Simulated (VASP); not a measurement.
# BaTiO3 (P1) in VASP: a series of runs

BaTiO3 is run at these levels: PBE, r2SCAN+U; tasks: single point.

Everything below comes from runs of VASP 6.6.1. Logs are shortened: lines on timing, memory, paths and dates and some standing lists are left out, and cuts for length are marked.

## (1) The cell of the first run

The typed cell holds 10 atoms: a = 4.000 Å, b = 4.000 Å, c = 8.036 Å, α = 90.00°, β = 90.00°, γ = 90.00°.

## (2) Single point, PBE

File INCAR:

```
SYSTEM = BaTiO3
PREC     = Accurate       ! precision mode
ENCUT    = 600            ! plane-wave cutoff, eV
EDIFF    = 1E-6           ! SCF threshold, eV
ISMEAR   = -1             ! smearing method
SIGMA    = 0.05           ! smearing width, eV
LREAL    = .False.        ! projectors in reciprocal space
LASPH    = .True.         ! aspherical terms in the spheres
NELM     = 120            ! most SCF steps
ALGO     = Normal         ! electronic algorithm
ISIF     = 2              ! what is computed and relaxed
LWAVE    = .False.        ! write WAVECAR
LCHARG   = .True.         ! write CHGCAR
GGA      = PE             ! functional
LELF     = .True.         ! ELF
LVHAR    = .True.       
NBANDS   = 51             ! bands
GGA_COMPAT= .False.
```

File KPOINTS:

```
regular mesh
0
Gamma
  2 2 1
  0 0 0
```

File POSCAR:

```
BaTiO3
1.0
    3.9998000000      0.0000000000      0.0000000000
    0.0000000000      3.9998000000      0.0000000000
    0.0000000000      0.0000000000      8.0360000000
Ba Ti O
2 2 6
Direct
    0.9993338700      0.0014896700      0.0020579800
    0.0006661300      0.9985103300      0.4979420200
    0.4893534700      0.4978615600      0.2399223900
    0.5106465300      0.5021384400      0.7420776100
    0.5027900500      0.5020959900      0.0107726400
    0.4972099500      0.4979040100      0.5052273600
    0.5056745700      0.0016777200      0.2580984100
    0.4943254300      0.9983222800      0.7569015900
    0.0077650300      0.4997120000      0.2626403600
    0.9922349700      0.5002880000      0.7523596400
```

Potentials or basis: VASP PAW PBE potentials, release 64 (Ba_sv, Ti_sv, O).

Run with:

```console
$ cat potpaw_PBE.64/Ba_sv/POTCAR potpaw_PBE.64/Ti_sv/POTCAR potpaw_PBE.64/O/POTCAR > POTCAR
$ mpirun -np 1 vasp_std > vasp.out
```

OUTCAR:

```text
SYSTEM = BaTiO3
   PREC = Accurate
   ENCUT = 600
   EDIFF = 1E-6
   ISMEAR = -1
   LREAL = .False.
   LASPH = .True.
   NELM = 120
   ISIF = 2
   GGA = PE

 ion  position               nearest neighbor table
   1  0.999  0.001  0.002-   8 2.79   5 2.82   5 2.82   8 2.82  10 2.83  10 2.84   5 2.84   5 2.84
                             7 2.85   7 2.89   9 2.89   9 2.90   3 3.38   3 3.40   3 3.43   3 3.45
   2  0.001  0.999  0.498-   9 2.75   9 2.76   7 2.76   7 2.79   6 2.82   6 2.82   6 2.84   6 2.84
                            10 2.86  10 2.87   8 2.87   8 2.90   4 3.41   4 3.43   4 3.46   4 3.47
   3  0.489  0.498  0.240-   5 1.84   9 1.93   7 1.99   7 2.02   9 2.08   6 2.13   1 3.38   1 3.40
                             1 3.43   1 3.45   2 3.48   2 3.48   2 3.53   2 3.53
   4  0.511  0.502  0.742-   6 1.90  10 1.93   8 1.99   8 2.02  10 2.08   5 2.16   2 3.41   2 3.43
                             2 3.46   2 3.47   1 3.49   1 3.49   1 3.54   1 3.54
   5  0.503  0.502  0.011-   3 1.84   4 2.16   1 2.82   1 2.82   1 2.84   1 2.84
   6  0.497  0.498  0.505-   4 1.90   3 2.13   2 2.82   2 2.82   2 2.84   2 2.84
   7  0.506  0.002  0.258-   3 1.99   3 2.02   2 2.76   2 2.79   1 2.85   1 2.89
   8  0.494  0.998  0.757-   4 1.99   4 2.02   1 2.79   1 2.82   2 2.87   2 2.90
   9  0.008  0.500  0.263-   3 1.93   3 2.08   2 2.75   2 2.76   1 2.89   1 2.90
  10  0.992  0.500  0.752-   4 1.93   4 2.08   1 2.83   1 2.84   2 2.86   2 2.87

  LATTYP: Found a simple tetragonal cell.
 ALAT       =     3.9998000000
 C/A-ratio  =     2.0091004550

  Lattice vectors:

 A1 = (   3.9998000000,   0.0000000000,   0.0000000000)
 A2 = (   0.0000000000,   3.9998000000,   0.0000000000)
 A3 = (   0.0000000000,   0.0000000000,   8.0360000000)

Analysis of symmetry for initial positions (statically):
=====================================================================
 Subroutine PRICEL returns:
 Original cell was already a primitive cell.

 Routine SETGRP: Setting up the symmetry group for a
 simple tetragonal supercell.

 Subroutine GETGRP returns: Found  1 space group operations
 (whereof  1 operations were pure point group operations)
 out of a pool of 16 trial point group operations.

The static configuration has the point symmetry C_1 .

Analysis of symmetry for dynamics (positions and initial velocities):
=====================================================================
 Subroutine PRICEL returns:
 Original cell was already a primitive cell.

 Routine SETGRP: Setting up the symmetry group for a
 simple tetragonal supercell.

 Subroutine GETGRP returns: Found  1 space group operations
 (whereof  1 operations were pure point group operations)
 out of a pool of 16 trial point group operations.

The dynamic configuration has the point symmetry C_1 .

 Subroutine INISYM returns: Found  1 space group operations
 (whereof  1 operations are pure point group operations),
 and found     1 'primitive' translations

----------------------------------------------------------------------------------------

                                     Primitive cell

  volume of cell :     128.5631

  direct lattice vectors                    reciprocal lattice vectors
     3.999800000  0.000000000  0.000000000     0.250012501  0.000000000  0.000000000
     0.000000000  3.999800000  0.000000000     0.000000000  0.250012501  0.000000000
     0.000000000  0.000000000  8.036000000     0.000000000  0.000000000  0.124440020

  length of vectors
     3.999800000  3.999800000  8.036000000     0.250012501  0.250012501  0.124440020

  position of ions in fractional coordinates (direct lattice)
     0.999333870  0.001489670  0.002057980
     0.000666130  0.998510330  0.497942020
     0.489353470  0.497861560  0.239922390
     0.510646530  0.502138440  0.742077610
     0.502790050  0.502095990  0.010772640
     0.497209950  0.497904010  0.505227360
     0.505674570  0.001677720  0.258098410
     0.494325430  0.998322280  0.756901590
     0.007765030  0.499712000  0.262640360
     0.992234970  0.500288000  0.752359640

  ion indices of the primitive-cell ions
   primitive index   ion index
                 1           1
                 2           2
                 3           3
                 4           4
                 5           5
                 6           6
                 7           7
                 8           8
                 9           9
                10          10

----------------------------------------------------------------------------------------

 KPOINTS: regular mesh

Automatic generation of k-mesh.
 Grid dimensions read from file:
 generate k-points for:    2    2    1

 Generating k-lattice:

  Cartesian coordinates                     Fractional coordinates (reciprocal lattice)
     0.125006250  0.000000000  0.000000000     0.500000000  0.000000000  0.000000000
     0.000000000  0.125006250  0.000000000     0.000000000  0.500000000  0.000000000
     0.000000000  0.000000000  0.124440020     0.000000000  0.000000000  1.000000000

  Length of vectors
     0.125006250  0.125006250  0.124440020

  Shift w.r.t. Gamma in fractional coordinates (k-lattice)
     0.000000000  0.000000000  0.000000000

 Subroutine IBZKPT returns following result:
 ===========================================

 Found      4 irreducible k-points:

 Following reciprocal coordinates:
            Coordinates               Weight
  0.000000  0.000000  0.000000      1.000000
  0.500000  0.000000  0.000000      1.000000
  0.000000  0.500000  0.000000      1.000000
  0.500000  0.500000  0.000000      1.000000
   k-points           NKPTS =      4   k-points in BZ     NKDIM =      4   number of bands    NBANDS=     51
   number of dos      NEDOS =    301   number of ions     NIONS =     10
   total plane-waves  NPLWV =  65536
   dimension x,y,z NGX =    32 NGY =   32 NGZ =   64
   dimension x,y,z NGXF=    64 NGYF=   64 NGZF=  128
   ions per type =               2   2   6
   NGX,Y,Z   is equivalent  to a cutoff of  13.30, 13.30, 13.24 a.u.
   NGXF,Y,Z  is equivalent  to a cutoff of  26.60, 26.60, 26.48 a.u.
 SYSTEM =  BaTiO3
   PREC   = accura    normal or accurate (medium, high low for compatibility)
   ISTART =      0    job   : 0-new  1-cont  2-samecut
   ICHARG =      2    charge: 1-file 2-atom 10-const
   ISPIN  =      1    spin polarized calculation?
   LNONCOLLINEAR =      F non collinear calculations
   LSORBIT =      F    spin-orbit coupling
   LASPH  =      T    aspherical Exc in radial PAW
   ENCUT  =  600.0 eV  44.10 Ry    6.64 a.u.   7.99  7.99 16.05*2*pi/ulx,y,z
   NELM   =    120;   NELMIN=  2; NELMDL= -5     # of ELM steps
   EDIFF  = 0.1E-05   stopping-criterion for ELM
   LREAL  =      F    real-space projection
   EDIFFG = 0.1E-04   stopping-criterion for IOM
   NSW    =      0    number of steps for IOM
   IBRION =     -1    ionic relax: 0-MD 1-quasi-New 2-CG
   NFREE  =      0    steps in history (QN), initial steepest desc. (CG)
   ISIF   =      2    stress and relaxation
   ISYM   =      2    0-nonsym 1-usesym 2-fastsym
   POTIM  = 0.5000    time-step for ionic-motion
   TEBEG  =    0.0;   TEEND  =   0.0 temperature during run
   PSTRESS=    0.0 pullay stress
   NELECT =      80.0000    total number of electrons
   NUPDOWN=      -1.0000    fix difference up-down
   EMIN   =  10.00;   EMAX   =-10.00  energy-range for DOS
   EFERMI =   0.00;   METHOD = LEGACY
   ISMEAR =    -1;   SIGMA  =   0.05  broadening in eV -4-tet -1-fermi 0-gaus
   EFERMI_NEDOS =   21; number of points for ismear=-14 and -15
   IALGO  =     38    algorithm
   IMIX   =      4    mixing-type and parameters
     AMIX     =   0.40;   BMIX     =  1.00
     AMIX_MAG =   1.60;   BMIX_MAG =  1.00
  volume/ion in A,a.u.               =      12.86        86.76
  Fermi-wavevector in a.u.,A,eV,Ry     =   1.397653  2.641181 26.578078  1.953434
  Thomas-Fermi vector in A             =   2.520888
   LORBIT       =      0    0 simple, 1 ext, 2 COOP (PROOUT), +10 PAW based schemes
   GGA     = PE    functional components
   LHFCALC =     F    Hartree Fock is set to
   AEXX    =    0.0000 exact exchange contribution
   IVDW    =     0    specifies the selected vdW correction
   LEPSILON=     F    determine dielectric tensor
   LRPA    =     F    only Hartree local field effects (RPA)
 non-spin polarized calculation
  energy-cutoff  :      600.00
  volume of cell :      128.56
 maximum number of plane-waves:      4336
 NGX is ok and might be reduce to    32

 number of electron      79.9999995 magnetization

 Free energy of the ion-electron system (eV)
  ---------------------------------------------------
  ext. energy  EPLUGINS =         0.00000000
  ---------------------------------------------------
  free energy    TOTEN  =       -78.80183136 eV

  energy without entropy =      -78.80183130  energy(sigma->0) =      -78.80183133

 E-fermi :   4.7861     XC(G=0): -11.2371

 val. band max:        3.9321586852   @ k =   0.5000   0.5000   0.0000
 cond. band min:       5.6223113750   @ k =   0.0000   0.0000   0.0000
 fundamental gap:      1.6901526898
 Fermi energy:         4.7860609404

 k-point     1 :       0.0000    0.0000    0.0000
  band No.  band energies     occupation
      1     -52.9068      2.00000
      2     -52.8262      2.00000
      3     -29.1538      2.00000
      4     -29.1243      2.00000
      5     -29.1154      2.00000
      6     -29.0918      2.00000
[... 43 lines left out ...]
     50       8.7909      0.00000
     51       8.8822      0.00000

 k-point     2 :       0.5000    0.0000    0.0000
  band No.  band energies     occupation
      1     -52.9058      2.00000
      2     -52.8252      2.00000
      3     -29.1744      2.00000
      4     -29.1505      2.00000
      5     -29.1135      2.00000
      6     -29.1028      2.00000
[... 43 lines left out ...]
     50      10.8743      0.00000
     51      11.3827      0.00000

 k-point     3 :       0.0000    0.5000    0.0000
  band No.  band energies     occupation
      1     -52.9058      2.00000
      2     -52.8252      2.00000
      3     -29.1653      2.00000
      4     -29.1505      2.00000
      5     -29.1223      2.00000
      6     -29.0924      2.00000
[... 43 lines left out ...]
     50      10.8895      0.00000
     51      11.3674      0.00000

 k-point     4 :       0.5000    0.5000    0.0000
  band No.  band energies     occupation
      1     -52.9048      2.00000
      2     -52.8242      2.00000
      3     -29.1716      2.00000
      4     -29.1624      2.00000
      5     -29.1480      2.00000
      6     -29.0999      2.00000
[... 43 lines left out ...]
     50      10.5634      0.00000
     51      11.3689      0.00000

------------------------ aborting loop because EDIFF is reached ----------------------------------------

  FORCE on cell =-STRESS in cart. coord.  units (eV):
  Direction    XX          YY          ZZ          XY          YZ          ZX
  --------------------------------------------------------------------------------------
  -------------------------------------------------------------------------------------
  Total        4.9916312      4.3311966      6.6725055     -0.0017206     -0.0019907      0.0897812
  in kB       62.2066189     53.9761621     83.1539801     -0.0214424     -0.0248088      1.1188700
  external PRESSURE =      66.4455870 kB  Pullay stress =       0.0000000 kB

 VOLUME and BASIS-vectors are now :
 -----------------------------------------------------------------------------
  energy-cutoff  :      600.00
  volume of cell :      128.56
      direct lattice vectors                 reciprocal lattice vectors
     3.999800000  0.000000000  0.000000000     0.250012501  0.000000000  0.000000000
     0.000000000  3.999800000  0.000000000     0.000000000  0.250012501  0.000000000
     0.000000000  0.000000000  8.036000000     0.000000000  0.000000000  0.124440020

 POSITION                                       TOTAL-FORCE (eV/Angst)
 -----------------------------------------------------------------------------------
      3.99714      0.00596      0.01654        -0.017152     -0.034392     -0.333287
      0.00266      3.99384      4.00146         0.009485      0.035668      0.005726
      1.95732      1.99135      1.92802        -0.756018     -0.136159     -1.007926
      2.04248      2.00845      5.96334         0.835217      0.148553     -2.543371
      2.01106      2.00828      0.08657        -0.036388     -0.035094      0.416030
      1.98874      1.99152      4.06001         0.058089      0.047348      1.747691
      2.02260      0.00671      2.07408         0.335112      0.059549      0.217510
      1.97720      3.99309      6.08246        -0.352651     -0.071664      0.667295
      0.03106      1.99875      2.11058         0.411978      0.076025      0.063869
      3.96874      2.00105      6.04596        -0.487672     -0.089834      0.766465
 -----------------------------------------------------------------------------------
    total drift:                                0.000167     -0.000040      0.000563

  FREE ENERGIE OF THE ION-ELECTRON SYSTEM (eV)
  ---------------------------------------------------
  free  energy   TOTEN  =       -78.8018313553 eV

  energy  without entropy=      -78.8018313004  energy(sigma->0) =      -78.80183133
```

Run time: 47 s. Hardware: 1 thread of AMD EPYC 7R43 (Zen 3), shared host; peak memory 0.21 GiB.

What came out:

- Free energy: -78.8018 eV
- Pressure: 6.6 GPa
- Largest force: 2.681 eV/Å
- Band gap on the k mesh: 1.69 eV

Forces in eV/Å, atoms in the order of the input:
```
Ba  -0.017 -0.034 -0.333
Ba   0.009  0.036  0.006
Ti  -0.756 -0.136 -1.008
Ti   0.835  0.149 -2.543
O   -0.036 -0.035  0.416
O    0.058  0.047  1.748
O    0.335  0.060  0.218
O   -0.353 -0.072  0.667
O    0.412  0.076  0.064
O   -0.488 -0.090  0.766
```

Levels at points of the mesh, in eV from the valence-band top:
| k point | band 37 | band 38 | band 39 | band 40 | band 41 | band 42 | band 43 | band 44 |
| --- | --- | --- | --- | --- | --- | --- | --- | --- |
| (0.00, 0.00, 0.00) | -0.74 | -0.40 | -0.36 | -0.34 | 1.69 | 1.81 | 1.95 | 1.95 |
| (0.50, 0.00, 0.00) | -0.91 | -0.91 | -0.84 | -0.18 | 2.05 | 3.35 | 3.38 | 3.40 |
| (0.00, 0.50, 0.00) | -0.95 | -0.92 | -0.88 | -0.17 | 2.08 | 3.33 | 3.34 | 3.41 |
| (0.50, 0.50, 0.00) | -0.11 | -0.09 | -0.07 | 0.00 | 3.39 | 3.40 | 3.74 | 3.99 |

Caveat: the k points lie up to 0.79 Å⁻¹ apart; spin-orbit coupling is left out, which moves the levels of the heavy elements; forces of over 1 eV/Å act on the atoms, so gaps and moduli don't describe the material at rest.

(Continued in part 2 of 2.)
